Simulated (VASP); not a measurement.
Set up this calculation in VASP 6.6.1, as the native input.

* Task: single point
* Functional: PBE
* Dispersion: D3(BJ)
* Potentials or basis: VASP PAW PBE potentials, release 64 (Te, Sn_d)
* Cutoff: 520 eV
* k mesh: 5 × 5 × 5
* Occupations: tetrahedron
* Spin: non-collinear spin, zero start, spin-orbit coupling
* Starting moments: [[0.0, 0.0, 0.0], [0.0, 0.0, 0.0]] μB
* Dipole correction: no
* Further INCAR settings: ALGO = Normal; EDIFF = 1e-06; NBANDS = 32

The structure of SnTe lies in POSCAR:

```
SnTe
1.0
    0.0000000000      3.6111460000      3.6111460000
    3.6111460000      0.0000000000      3.6111460000
    3.6111460000      3.6111460000      0.0000000000
Te Sn
1 1
Direct
    0.2488810000      0.2490910000      0.2530040000
   -0.0010650000      0.0075970000     -0.0042960000
```

The input as run:

INCAR

```
SYSTEM = SnTe
PREC = Accurate
ENCUT = 520
EDIFF = 1E-6
ISMEAR = -5
SIGMA = 0.05
LREAL = .FALSE.
LASPH = .TRUE.
NELM = 150
ALGO = Normal
ISIF = 2
LWAVE = .FALSE.
LCHARG = .FALSE.
LNONCOLLINEAR = .TRUE.
MAGMOM = 0 0 0 0 0 0
LORBIT = 11
LSORBIT = .TRUE.
GGA_COMPAT = .FALSE.
LORBMOM = .TRUE.
GGA = PE
IVDW = 12
NBANDS = 32
```

KPOINTS

```
regular mesh
0
G
  5 5 5
  0 0 0
```

Potentials or basis: VASP PAW PBE potentials, release 64 (Te, Sn_d).

Run with:

```bash
$ cat potpaw_PBE.64/Te/POTCAR potpaw_PBE.64/Sn_d/POTCAR > POTCAR
$ mpirun -np 1 vasp_ncl > vasp.out
```

Results of the run:

```json
{
  "Pressure": "-1.0 GPa",
  "Largest force": "0.096 eV/Å",
  "Net moment": "0.00 μB per cell",
  "Valence electrons inside the program's atomic spheres": "Te 3.36; Sn 12.06",
  "Dispersion energy per atom": "-0.270 eV"
}
```

It took 23 min on 1 thread of AMD EPYC 7R13, on a shared host, peak memory 0.88 GiB.
